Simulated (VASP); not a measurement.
Set up this calculation in VASP 6.6.1, as the native input.

| Property | Result |
| --- | --- |
| Task | single point |
| Functional | HSE06 |
| Potentials or basis | VASP PAW PBE potentials, release 64 (Ti_sv, Si) |
| Cutoff | 520 eV |
| k mesh | 6 × 6 × 6 |
| Occupations | gaussian, width 0.05 eV |
| Spin | no spin polarisation |
| Dipole correction | no |
| Grid for exact exchange (PRECFOCK) | Normal |
| Further INCAR settings | ALGO = Normal; EDIFF = 1e-07; NBANDS = 15 |
| Share of exact exchange | 0.25 |
| Screening parameter | 0.2079 1/Å |

TiSi:

```
Ti Si
1.0
     0.00000    2.53138    2.53138
     2.53138    0.00000    2.53138
     2.53138    2.53138    0.00000
Ti Si
1 1
Direct
  0.00000 0.00000 0.00000
  0.50000 0.50000 0.50000
```

One way to write it, as run:

POSCAR

```
TiSi
1.0
    0.0000000000      2.5313839662      2.5313839662
    2.5313839662      0.0000000000      2.5313839662
    2.5313839662      2.5313839662      0.0000000000
Ti Si
1 1
Direct
    0.0000000000      0.0000000000      0.0000000000
    0.5000000000      0.5000000000      0.5000000000
```

INCAR.step1

```
PREC = Accurate
ENCUT = 520
EDIFF = 1E-5
ISMEAR = 0
SIGMA = 0.05
LREAL = F
LASPH = T
NELM = 60
ALGO = Normal
ISIF = 2
LWAVE = T
LCHARG = F
GGA = PE
NBANDS = 15
```

INCAR.step2

```
PREC = Accurate
ENCUT = 520
EDIFF = 1E-7
ISMEAR = 0
SIGMA = 0.05
LREAL = F
LASPH = T
NELM = 60
ALGO = Normal
ISIF = 2
LWAVE = F
LCHARG = F
GGA = PE
LHFCALC = T
HFSCREEN = 0.2079
PRECFOCK = Normal
ISTART = 1
NBANDS = 15
```

KPOINTS

```
regular mesh
0
Gamma
  6 6 6
```

Potentials or basis: VASP PAW PBE potentials, release 64 (Ti_sv, Si).

Run with:

```console
$ cat potpaw_PBE.64/Ti_sv/POTCAR potpaw_PBE.64/Si/POTCAR > POTCAR
$ cp INCAR.step1 INCAR
$ mpirun -np 1 vasp_std > vasp.out
$ cp INCAR.step2 INCAR
$ mpirun -np 1 vasp_std > vasp.out
```

It gave:

```yaml
Pressure: -0.2 GPa
Band_gap_on_the_k_mesh: zero (bands 8 and 9 overlap by 0.36 eV)
```

Caveat: the PAW data sets were made with another functional, which shifts forces and pressure a little.

It took 19 min on 1 thread of Intel(R) Xeon(R) 6975P-C (Granite Rapids), on a shared host, peak memory 0.27 GiB.
